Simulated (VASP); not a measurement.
# Pt (Fm-3m) in VASP: further runs, part 2 of 2

VASP 6.6.1. Earlier steps stand in the parts before.

## 4. Single point, LDA

This run uses another cell than the first one, of 10.58 Å³/atom.

INCAR reads:

```
SYSTEM = Pt
PREC = Accurate ; ENCUT = 500
EDIFF = 1E-6 ; ISMEAR = 0
SIGMA = 0.1 ; LREAL = .False.
LASPH = .True. ; NELM = 120
ALGO = Normal ; ISIF = 2
LWAVE = .False. ; LCHARG = .True.
GGA = CA ; LELF = .True.
LVHAR = .True. ; NBANDS = 11
GGA_COMPAT = .False.
```

KPOINTS reads:

```
Automatic mesh
0
Gamma
  20 20 20
  0 0 0
```

POSCAR reads:

```
Pt
1.0
    0.0000000000      1.7425723225      1.7425723225
    1.7425723225      0.0000000000      1.7425723225
    1.7425723225      1.7425723225      0.0000000000
Pt
1
Direct
    0.0000000000      0.0000000000      0.0000000000
```

Potentials or basis: VASP PAW LDA potentials, release 64 (Pt).

Launch:

```
$ cat potpaw_LDA.64/Pt/POTCAR > POTCAR
$ mpirun -np 1 vasp_std > vasp.out
```

OUTCAR:

```text
SYSTEM = Pt
   PREC = Accurate
   ENCUT = 500
   EDIFF = 1E-6
   ISMEAR = 0
   LREAL = .False.
   LASPH = .True.
   NELM = 120
   ISIF = 2
   GGA = CA

 ion  position               nearest neighbor table
   1  0.000  0.000  0.000-

  LATTYP: Found a face centered cubic cell.
 ALAT       =     3.4851446450

  Lattice vectors:

 A1 = (   0.0000000000,   1.7425723225,   1.7425723225)
 A2 = (   1.7425723225,   0.0000000000,   1.7425723225)
 A3 = (   1.7425723225,   1.7425723225,   0.0000000000)

Analysis of symmetry for initial positions (statically):
=====================================================================
 Subroutine PRICEL returns:
 Original cell was already a primitive cell.

 Routine SETGRP: Setting up the symmetry group for a
 face centered cubic supercell.

 Subroutine GETGRP returns: Found 48 space group operations
 (whereof 48 operations were pure point group operations)
 out of a pool of 48 trial point group operations.

The static configuration has the point symmetry O_h .

Analysis of symmetry for dynamics (positions and initial velocities):
[... 170 lines left out ...]
      2      12.8392      2.00000
      3      12.8392      2.00000
      4      12.8392      2.00000
      5      16.6998      2.00000
      6      16.6998      2.00000
      7      32.1506      0.00000
      8      39.2786      0.00000
      9      39.2786      0.00000
     10      39.2786      0.00000
     11      46.1717      0.00000
[... 309 lines left out ...]
 k-point    24 :      -0.3500    0.0500    0.0000
  band No.  band energies     occupation
      1       7.8332      2.00000
      2      12.8973      2.00000
      3      13.0456      2.00000
      4      14.6484      2.00000
      5      18.0908      2.00000
      6      19.2991      1.99997
      7      30.8489      0.00000
      8      34.7785      0.00000
      9      42.1021      0.00000
     10      43.8305      0.00000
     11      48.1246      0.00000

 [... further k-points ...]

------------------------ aborting loop because EDIFF is reached ----------------------------------------

  FORCE on cell =-STRESS in cart. coord.  units (eV):
  Direction    XX          YY          ZZ          XY          YZ          ZX
  --------------------------------------------------------------------------------------
  -------------------------------------------------------------------------------------
  Total       16.2563872     16.2563872     16.2563872      0.0000000      0.0000000      0.0000000
  in kB     2461.1165783   2461.1165783   2461.1165783      0.0000000      0.0000000      0.0000000
  external PRESSURE =    2461.1165783 kB  Pullay stress =       0.0000000 kB

 VOLUME and BASIS-vectors are now :
 -----------------------------------------------------------------------------
  energy-cutoff  :      500.00
  volume of cell :       10.58
      direct lattice vectors                 reciprocal lattice vectors
     0.000000000  1.742572323  1.742572323    -0.286932137  0.286932137  0.286932137
     1.742572323  0.000000000  1.742572323     0.286932137 -0.286932137  0.286932137
     1.742572323  1.742572323  0.000000000     0.286932137  0.286932137 -0.286932137

 POSITION                                       TOTAL-FORCE (eV/Angst)
 -----------------------------------------------------------------------------------
      0.00000      0.00000      0.00000        -0.000000      0.000000      0.000000
 -----------------------------------------------------------------------------------
    total drift:                               -0.000000      0.000000      0.000000

  FREE ENERGIE OF THE ION-ELECTRON SYSTEM (eV)
  ---------------------------------------------------
  free  energy   TOTEN  =        -5.2024304513 eV

  energy  without entropy=       -5.1978651804  energy(sigma->0) =       -5.20014782
```

OSZICAR:

```text
N       E                     dE             d eps       ncg     rms          rms(c)
DAV:   1     0.428256931761E+02    0.42826E+02   -0.54513E+03  5728   0.849E+02
DAV:   2    -0.503020760297E+01   -0.47856E+02   -0.46180E+02  6494   0.194E+02
DAV:   3    -0.561679143951E+01   -0.58658E+00   -0.58506E+00  6814   0.203E+01
DAV:   4    -0.561855089962E+01   -0.17595E-02   -0.17593E-02  6783   0.127E+00
DAV:   5    -0.561855981215E+01   -0.89125E-05   -0.89130E-05  6986   0.790E-02    0.369E+01
DAV:   6    -0.532517721677E+01    0.29338E+00   -0.19757E-01  6718   0.387E+00    0.209E+01
DAV:   7    -0.520616600603E+01    0.11901E+00   -0.14741E-01  6799   0.320E+00    0.163E+00
DAV:   8    -0.520241809769E+01    0.37479E-02   -0.99588E-03  6373   0.996E-01    0.246E-01
DAV:   9    -0.520242232850E+01   -0.42308E-05   -0.34125E-05  7200   0.579E-02    0.196E-02
DAV:  10    -0.520243044646E+01   -0.81180E-05   -0.29416E-06  7536   0.105E-02    0.395E-03
DAV:  11    -0.520243045127E+01   -0.48149E-08   -0.40616E-08  4319   0.191E-03
   1 F= -.52024305E+01 E0= -.52001478E+01  d E =-.456527E-02
```

stdout:

```text
POSCAR found type information on POSCAR Pt
 POSCAR found :  1 types and       1 ions
 scaLAPACK will be used
 LDA part: xc-table for (Slater(with rela. corr.)+CA(PZ))
 , standard interpolation
 POSCAR, INCAR and KPOINTS ok, starting setup
 FFT: planning ... GRIDC
 FFT: planning ... GRID_SOFT
 FFT: planning ... GRID
 WAVECAR not read
 entering main loop
```

Run time: 13 s. Hardware: 1 thread of Intel Xeon 8481C, shared host; peak memory 0.14 GiB.

What came out:

```
Free energy            : -5.2024 eV
Pressure               : 246.1 GPa
Band gap on the k mesh : zero (bands 5 and 6 overlap by 4.17 eV)
```

Caveat: the cell stands under pressure; spin-orbit coupling is left out, which moves the levels of the heavy elements.

## 5. Overview

| task | cell | k mesh | gap on the mesh (eV) | pressure (GPa) |
| --- | --- | --- | --- | --- |
| single point | a = 2.773 Å, angles 60.0°, 1 atom | 8 × 8 × 8 | none | -6.2 |
| relaxation of cell and atoms | relaxed to 241 GPa from a = 2.464 Å, angles 60.0°, 1 atom | 20 × 20 × 20 | none | 241.0 |
| single point | a = 2.464 Å, angles 60.0°, 1 atom | 20 × 20 × 20 | none | 246.1 |

Alike in all rows: level LDA; potentials or basis VASP PAW LDA potentials, release 64 (Pt); no spin polarisation; cutoff (eV) 500; smearing gaussian 0.1 eV.

Caveats: spin-orbit coupling is left out, which moves the levels of the heavy elements; the cell stands under tension (at least some runs); the cell is relaxed towards a set pressure, so the run minimises the enthalpy, not the energy (at least some runs); the cell stands under pressure (at least some runs).

Absolute energies hang on the potentials; compare differences alone.
